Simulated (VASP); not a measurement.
# TaC (Fm-3m) in VASP: further runs

TaC is run at these levels: LDA; tasks: single point.

Program: VASP 6.6.1. These are calculated values, not measurements. Logs are shortened: lines on timing, memory, paths and dates and some standing lists are left out, and cuts for length are marked.

### Step 1. The cell of the first run

The structure is cubic, space group Fm-3m (No. 225). Conventional cell: a = 4.416 Å, b = 4.416 Å, c = 4.416 Å, α = 90.00°, β = 90.00°, γ = 90.00°. Ta (site symmetry m-3m) has 6 C at 2.21 Å within 2.9 Å. Within 2.9 Å of C (site symmetry m-3m) lie 6 Ta at 2.21 Å.

### Step 2. Single point, LDA

File INCAR:

```
ALGO = Normal ; EDIFF = 1E-6
ENCUT = 600 ; GGA_COMPAT = False
ISIF = 2 ; ISMEAR = -1
LASPH = True ; LCHARG = False
LREAL = False ; LWAVE = False
NBANDS = 14 ; NELM = 120
PREC = Accurate ; SIGMA = 0.05
```

File KPOINTS:

```
k-points
0
Gamma
  10 10 10
```

File POSCAR:

```
TaC
1.0
    0.0000000000      2.2080800874      2.2080800874
    2.2080800874      0.0000000000      2.2080800874
    2.2080800874      2.2080800874      0.0000000000
Ta C
1 1
Direct
    0.0000000000      0.0000000000      0.0000000000
    0.5000000000      0.5000000000      0.5000000000
```

Potentials or basis: VASP PAW LDA potentials, release 64 (Ta_pv, C).

Launch:

```bash
> cat potpaw_LDA.64/Ta_pv/POTCAR potpaw_LDA.64/C/POTCAR > POTCAR
> mpirun -np 1 vasp_std > vasp.out
```

OUTCAR:

```text
EDIFF = 1E-6
   ENCUT = 600
   ISIF = 2
   ISMEAR = -1
   LASPH = True
   LREAL = False
   NELM = 120
   PREC = Accurate

 ion  position               nearest neighbor table
   1  0.000  0.000  0.000-   2 2.21   2 2.21   2 2.21   2 2.21   2 2.21   2 2.21
   2  0.500  0.500  0.500-   1 2.21   1 2.21   1 2.21   1 2.21   1 2.21   1 2.21

  LATTYP: Found a face centered cubic cell.
 ALAT       =     4.4161601748

  Lattice vectors:

 A1 = (   0.0000000000,   2.2080800874,   2.2080800874)
 A2 = (   2.2080800874,   0.0000000000,   2.2080800874)
 A3 = (   2.2080800874,   2.2080800874,   0.0000000000)

Analysis of symmetry for initial positions (statically):
=====================================================================
 Subroutine PRICEL returns:
 Original cell was already a primitive cell.

 Routine SETGRP: Setting up the symmetry group for a
 face centered cubic supercell.

 Subroutine GETGRP returns: Found 48 space group operations
 (whereof 48 operations were pure point group operations)
 out of a pool of 48 trial point group operations.

The static configuration has the point symmetry O_h .

Analysis of symmetry for dynamics (positions and initial velocities):
=====================================================================
 Subroutine PRICEL returns:
 Original cell was already a primitive cell.

 Routine SETGRP: Setting up the symmetry group for a
 face centered cubic supercell.

 Subroutine GETGRP returns: Found 48 space group operations
 (whereof 48 operations were pure point group operations)
 out of a pool of 48 trial point group operations.

The dynamic configuration has the point symmetry O_h .

 Subroutine INISYM returns: Found 48 space group operations
 (whereof 48 operations are pure point group operations),
 and found     1 'primitive' translations

----------------------------------------------------------------------------------------

                                     Primitive cell

  volume of cell :      21.5315

  direct lattice vectors                    reciprocal lattice vectors
     0.000000000  2.208080087  2.208080087    -0.226441062  0.226441062  0.226441062
     2.208080087  0.000000000  2.208080087     0.226441062 -0.226441062  0.226441062
     2.208080087  2.208080087  0.000000000     0.226441062  0.226441062 -0.226441062

  length of vectors
     3.122696806  3.122696806  3.122696806     0.392207424  0.392207424  0.392207424

  position of ions in fractional coordinates (direct lattice)
     0.000000000  0.000000000  0.000000000
     0.500000000  0.500000000  0.500000000

  ion indices of the primitive-cell ions
   primitive index   ion index
                 1           1
                 2           2

----------------------------------------------------------------------------------------
[... 87 lines left out ...]
   IALGO  =     38    algorithm
   IMIX   =      4    mixing-type and parameters
     AMIX     =   0.40;   BMIX     =  1.00
     AMIX_MAG =   1.60;   BMIX_MAG =  1.00
  volume/ion in A,a.u.               =      10.77        72.65
  Fermi-wavevector in a.u.,A,eV,Ry     =   1.451266  2.742496 28.656234  2.106174
  Thomas-Fermi vector in A             =   2.568783
   LORBIT       =      0    0 simple, 1 ext, 2 COOP (PROOUT), +10 PAW based schemes
   GGA     = CA    functional components
   LHFCALC =     F    Hartree Fock is set to
   AEXX    =    0.0000 exact exchange contribution
   IVDW    =     0    specifies the selected vdW correction
   LEPSILON=     F    determine dielectric tensor
   LRPA    =     F    only Hartree local field effects (RPA)
 non-spin polarized calculation
  energy-cutoff  :      600.00
  volume of cell :       21.53
 maximum number of plane-waves:       728
 NGX is ok and might be reduce to    28
   NGX = 13   NGY = 13   NGZ = 13

 number of electron      14.9999999 magnetization

 Free energy of the ion-electron system (eV)
  ---------------------------------------------------
  ext. energy  EPLUGINS =         0.00000000
  ---------------------------------------------------
  free energy    TOTEN  =       -24.30284945 eV

  energy without entropy =      -24.30069723  energy(sigma->0) =      -24.30177334

 E-fermi :   8.4942     XC(G=0): -13.5147

 val. band max:        8.4496664769   @ k =   0.2000   0.0000   0.0000
 cond. band min:       8.6943641847   @ k =  -0.4000   0.3000   0.0000
 fundamental gap:      0.2446977078
 Fermi energy:         8.4941657148

 k-point     1 :       0.0000    0.0000    0.0000
  band No.  band energies     occupation
      1     -26.1984      2.00000
      2     -26.1984      2.00000
      3     -26.1984      2.00000
      4      -6.2287      2.00000
      5       7.1597      2.00000
      6       7.1597      2.00000
      7       7.1597      2.00000
      8       8.1288      1.99866
      9       8.1288      1.99866
     10       8.1288      1.99866
     11       9.2321      0.00000
     12       9.2321      0.00000
     13      15.6456      0.00000
     14      18.7263      0.00000
[... 377 lines left out ...]
      1     -26.7878      2.00000
      2     -26.4374      2.00000
      3     -26.4126      2.00000
      4      -3.8072      2.00000
      5       2.5409      2.00000
      6       4.1256      2.00000
      7       5.8716      2.00000
      8       6.7454      2.00000
      9      11.4013      0.00000
     10      12.7063      0.00000
     11      12.9376      0.00000
     12      16.2049      0.00000
     13      19.2767      0.00000
     14      20.7139      0.00000

 [... further k-points ...]

------------------------ aborting loop because EDIFF is reached ----------------------------------------

  FORCE on cell =-STRESS in cart. coord.  units (eV):
  Direction    XX          YY          ZZ          XY          YZ          ZX
  --------------------------------------------------------------------------------------
  -------------------------------------------------------------------------------------
  Total        0.1426794      0.1426794      0.1426794      0.0000000      0.0000000      0.0000000
  in kB       10.6168906     10.6168906     10.6168906      0.0000000      0.0000000      0.0000000
  external PRESSURE =      10.6168906 kB  Pullay stress =       0.0000000 kB

 VOLUME and BASIS-vectors are now :
 -----------------------------------------------------------------------------
  energy-cutoff  :      600.00
  volume of cell :       21.53
      direct lattice vectors                 reciprocal lattice vectors
     0.000000000  2.208080087  2.208080087    -0.226441062  0.226441062  0.226441062
     2.208080087  0.000000000  2.208080087     0.226441062 -0.226441062  0.226441062
     2.208080087  2.208080087  0.000000000     0.226441062  0.226441062 -0.226441062

 POSITION                                       TOTAL-FORCE (eV/Angst)
 -----------------------------------------------------------------------------------
      0.00000      0.00000      0.00000         0.000000      0.000000      0.000000
      2.20808      2.20808      2.20808        -0.000000     -0.000000     -0.000000
 -----------------------------------------------------------------------------------
    total drift:                                0.000000      0.000000      0.000000

  FREE ENERGIE OF THE ION-ELECTRON SYSTEM (eV)
  ---------------------------------------------------
  free  energy   TOTEN  =       -24.3028494522 eV

  energy  without entropy=      -24.3006972302  energy(sigma->0) =      -24.30177334
```

It took 20 s on 1 thread of Intel Xeon Platinum 8375C at 2.90GHz (Ice Lake), shared host; peak memory 0.15 GiB.

What came out:

```yaml
Free_energy: -24.3028 eV
Pressure: 1.1 GPa
Band_gap_on_the_k_mesh: zero (an odd number of electrons rules out a gap without spin polarisation)
```

Levels at points of the mesh, in eV from the Fermi level:
```
           k point  band 6  band 7  band 8  band 9  band 10  band 11
(0.00, 0.00, 0.00)   -1.33   -1.33   -0.37   -0.37    -0.37     0.74
(0.50, 0.00, 0.00)   -5.53   -5.53    2.87    2.87     3.90     5.70
(0.50, 0.50, 0.00)   -4.42   -1.61   -1.61    2.77     4.30     4.30
```

Caveat: spin-orbit coupling is left out, which moves the levels of the heavy elements.

### Step 3. Single point, LDA

This run uses another cell than the first one, of 10.99 Å³/atom.

File INCAR:

```
SYSTEM = TaC
PREC     = Accurate       ! precision mode
ENCUT    = 600            ! plane-wave cutoff, eV
EDIFF    = 1E-6           ! SCF threshold, eV
ISMEAR   = -1             ! smearing method
SIGMA    = 0.05           ! smearing width, eV
LREAL    = .False.        ! projectors in reciprocal space
LASPH    = .True.         ! aspherical terms in the spheres
NELM     = 120            ! most SCF steps
ALGO     = Normal         ! electronic algorithm
ISIF     = 2              ! what is computed and relaxed
LWAVE    = .False.        ! write WAVECAR
LCHARG   = .False.        ! write CHGCAR
NBANDS   = 14             ! bands
GGA_COMPAT= .False.
```

File KPOINTS:

```
Automatic mesh
0
Gamma
  10 10 10
  0 0 0
```

File POSCAR:

```
TaC
1.0
    0.0000000000      2.2230000000      2.2230000000
    2.2230000000      0.0000000000      2.2230000000
    2.2230000000      2.2230000000      0.0000000000
Ta C
1 1
Direct
    0.0000000000      0.0000000000      0.0000000000
    0.5000000000      0.5000000000      0.5000000000
```

Potentials or basis: VASP PAW LDA potentials, release 64 (Ta_pv, C).

Launch:

```bash
> cat potpaw_LDA.64/Ta_pv/POTCAR potpaw_LDA.64/C/POTCAR > POTCAR
> mpirun -np 1 vasp_std > vasp.out
```

It took 22 s on 1 thread of Intel Xeon Platinum 8375C at 2.90GHz (Ice Lake), shared host; peak memory 0.15 GiB.

It converged, with:

* Free energy: -24.2965 eV
* Pressure: -6.0 GPa
* Band gap on the k mesh: zero (an odd number of electrons rules out a gap without spin polarisation)

Levels at points of the mesh, in eV from the Fermi level:
| k point | band 5 | band 6 | band 7 | band 8 | band 9 | band 10 | band 11 | band 12 |
| --- | --- | --- | --- | --- | --- | --- | --- | --- |
| (0.00, 0.00, 0.00) | -1.30 | -1.30 | -1.30 | -0.36 | -0.36 | -0.36 | 0.71 | 0.71 |
| (0.50, 0.00, 0.00) | -8.65 | -5.42 | -5.42 | 2.78 | 2.78 | 3.78 | 5.62 | 10.08 |
| (0.50, 0.50, 0.00) | -4.52 | -4.42 | -1.62 | -1.62 | 2.68 | 4.16 | 4.16 | 7.02 |

Caveat: the cell stands under tension; spin-orbit coupling is left out, which moves the levels of the heavy elements.

### Step 4. Single point, LDA

This run uses another cell than the first one, of 11.21 Å³/atom.

File INCAR:

```
SYSTEM = TaC
  ALGO = Normal
  EDIFF = 1E-6
  ENCUT = 600
  GGA = CA
  GGA_COMPAT = .FALSE.
  ISIF = 2
  ISMEAR = -1
  LASPH = .TRUE.
  LCHARG = .FALSE.
  LREAL = .FALSE.
  LWAVE = .FALSE.
  NBANDS = 14
  NELM = 120
  PREC = Accurate
  SIGMA = 0.05
```

File KPOINTS:

```
k-points
0
G
  10 10 10
  0 0 0
```

File POSCAR:

```
TaC
1.0
    0.0000000000      2.2377222834      2.2377222834
    2.2377222834      0.0000000000      2.2377222834
    2.2377222834      2.2377222834      0.0000000000
Ta C
1 1
Direct
    0.0000000000      0.0000000000      0.0000000000
    0.5000000000      0.5000000000      0.5000000000
```

Launch:

```bash
> cat potpaw_LDA.64/Ta_pv/POTCAR potpaw_LDA.64/C/POTCAR > POTCAR
> mpirun -np 1 vasp_std > vasp.out
```

Run time: 24 s. Hardware: 1 thread of Intel Xeon Platinum 8375C at 2.90GHz (Ice Lake), shared host; peak memory 0.15 GiB.

The run converged. Its results:

```yaml
Free_energy: -24.2718 eV
Pressure: -12.3 GPa
Band_gap_on_the_k_mesh: zero (an odd number of electrons rules out a gap without spin polarisation)
```

Levels at points of the mesh, in eV from the Fermi level:
```csv
k point,band 4,band 5,band 6,band 7,band 8,band 9,band 10,band 11,band 12,band 13
"(0.00, 0.00, 0.00)",-14.45,-1.27,-1.27,-1.27,-0.35,-0.35,-0.35,0.68,0.68,6.66
"(0.50, 0.00, 0.00)",-10.01,-8.52,-5.32,-5.32,2.69,2.69,3.67,5.55,9.83,9.83
"(0.50, 0.50, 0.00)",-12.35,-4.42,-4.40,-1.62,-1.62,2.60,4.03,4.03,6.79,8.10
```

Caveat: the cell stands under tension; spin-orbit coupling is left out, which moves the levels of the heavy elements.

### Step 5. Single point, LDA

This run uses another cell than the first one, of 11.42 Å³/atom.

File INCAR:

```
SYSTEM = TaC
PREC = Accurate
ENCUT = 600
EDIFF = 1E-6
ISMEAR = -1
SIGMA = 0.05
LREAL = .False.
LASPH = .True.
NELM = 120
ALGO = Normal
ISIF = 2
LWAVE = .False.
LCHARG = .False.
NBANDS = 14
GGA_COMPAT = .False.
```

File KPOINTS:

```
Automatic mesh
0
Gamma
  10 10 10
  0 0 0
```

File POSCAR:

```
TaC
1.0
    0.0000000000      2.2522533547      2.2522533547
    2.2522533547      0.0000000000      2.2522533547
    2.2522533547      2.2522533547      0.0000000000
Ta C
1 1
Direct
    0.0000000000      0.0000000000      0.0000000000
    0.5000000000      0.5000000000      0.5000000000
```

Launch:

```bash
> cat potpaw_LDA.64/Ta_pv/POTCAR potpaw_LDA.64/C/POTCAR > POTCAR
> mpirun -np 1 vasp_std > vasp.out
```

Wall time 25 s (1 thread of Intel Xeon Platinum 8375C at 2.90GHz (Ice Lake), shared host); peak memory 0.15 GiB.

Results (log left out):

* Free energy: -24.2305 eV
* Pressure: -18.0 GPa
* Band gap on the k mesh: zero (an odd number of electrons rules out a gap without spin polarisation)

Levels at points of the mesh, in eV from the Fermi level:
```tsv
k point	band 4	band 5	band 6	band 7	band 8	band 9	band 10	band 11	band 12	band 13
(0.00, 0.00, 0.00)	-14.32	-1.24	-1.24	-1.24	-0.34	-0.34	-0.34	0.66	0.66	6.43
(0.50, 0.00, 0.00)	-10.01	-8.39	-5.21	-5.21	2.61	2.61	3.56	5.48	9.59	9.59
(0.50, 0.50, 0.00)	-12.23	-4.41	-4.30	-1.61	-1.61	2.52	3.91	3.91	6.56	7.82
```

Caveat: the cell stands under tension; spin-orbit coupling is left out, which moves the levels of the heavy elements.

### Step 6. Summary

```csv
cell,gap on the mesh (eV),pressure (GPa)
"a = 3.123 Å, angles 60.0°, 2 atoms",none,1.1
"a = 3.144 Å, angles 60.0°, 2 atoms",none,-6.0
"a = 3.165 Å, angles 60.0°, 2 atoms",none,-12.3
"a = 3.185 Å, angles 60.0°, 2 atoms",none,-18.0
```

Alike in all rows: task single point; level LDA; potentials or basis VASP PAW LDA potentials, release 64 (Ta_pv, C); no spin polarisation; k mesh 10 × 10 × 10; cutoff (eV) 600; smearing fermi-dirac 0.05 eV.

Caveats: spin-orbit coupling is left out, which moves the levels of the heavy elements; the cell stands under tension (at least some runs).

Absolute energies hang on the potentials; compare differences alone.
